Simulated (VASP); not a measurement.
Here is a VASP 6.6.1 calculation.

File INCAR:

```
ALGO = Normal ; EDIFF = 1E-6
ENCUT = 520 ; GGA = PS
GGA_COMPAT = F ; ISIF = 2
ISMEAR = -1 ; LASPH = T
LCHARG = T ; LELF = T
LREAL = F ; LVHAR = T
LWAVE = F ; NBANDS = 58
NELM = 120 ; PREC = Accurate
SIGMA = 0.05
```

The input KPOINTS:

```
k-points
0
Gamma
  1 1 2
```

Contents of POSCAR:

```
Cs2Al2H15N8
1.0
    7.5811370000      0.0000000000      0.0000000000
    0.0000000000      7.5811370000      0.0000000000
    0.0000000000      0.0000000000      5.3147110000
Cs Al H N
2 2 15 8
Direct
    0.0366040081      0.4659723205      0.7336993488
    0.4427304242      0.0178864991      0.2280838977
    0.5097520332      0.5040009170      0.0490148947
    0.0323566241      0.0011607758      0.0368035063
    0.1651599226     -0.0664148399      0.6107763903
    0.6948430031      0.9633911114      0.8411181718
    0.6798452528      0.6645177366      0.8514479903
    0.2481685795      0.5695847470      0.3156709744
    0.7062792824      0.5293665053      0.4443703524
    1.0977113327      0.1444770092      0.4522917615
   -0.0363006235      0.8260238537      0.3864932637
    0.3244500132      0.0404424824      0.7642372276
    0.8070029601      1.0221817651      0.6719462262
    0.6894744152      0.2331840198      0.8619847815
    0.5425571389      0.6520921598      0.6364598188
    0.2293719267      0.3853775496      0.0995726767
    0.6332691257      0.7150114818      0.3272990761
    0.9858283790      0.3074209053      0.2556300804
    0.0767035340      0.6946979061      0.1574497654
    0.1871091368      0.0111065134      0.7685836539
    0.8215654195      1.0221817651      0.8590683482
    0.5468968573      0.2820157451      0.8817600807
    0.5664189949      0.7109883386      0.7987640344
    0.2581538891      0.5215180784      0.1251620267
    0.6654410809      0.5917186301      0.2759698505
    1.0263895772      0.1772293523      0.2736743353
    0.0561525270      0.8097993744      0.2539742989
```

Potentials or basis: VASP PAW PBE potentials, release 64 (Cs_sv, Al, H, N).

Launch:

```console
$ cat potpaw_PBE.64/Cs_sv/POTCAR potpaw_PBE.64/Al/POTCAR potpaw_PBE.64/H/POTCAR potpaw_PBE.64/N/POTCAR > POTCAR
$ mpirun -np 1 vasp_std > vasp.out
```

Question: Predict the pressure.

Answer: 0.4 GPa.

Question: Estimate the largest force.

Answer: 3.379 eV/Å.

Question: What does it give for the band gap on the k mesh?

Answer: Zero (an odd number of electrons rules out a gap without spin polarisation).

Stress tensor (GPa, compression positive):
```
 1.18  0.74  0.12
 0.74 -1.00 -0.42
 0.12 -0.42  0.91
```

Caveat: the k points lie up to 0.83 Å⁻¹ apart, too coarse for converged energies and pressures of a metal; the atoms stand as in a frame of molecular dynamics; the PAW data sets were made with another functional, which shifts forces and pressure a little; spin-orbit coupling is left out, which moves the levels of the heavy elements; an odd number of electrons without spin polarisation forces a metal; a magnetic or distorted state may lie lower.

The PBEsol single point behind this (27 atoms in its input) took 3.9 min on one MPI rank of Intel Xeon 8259CL. The host was shared, so the time is rough.
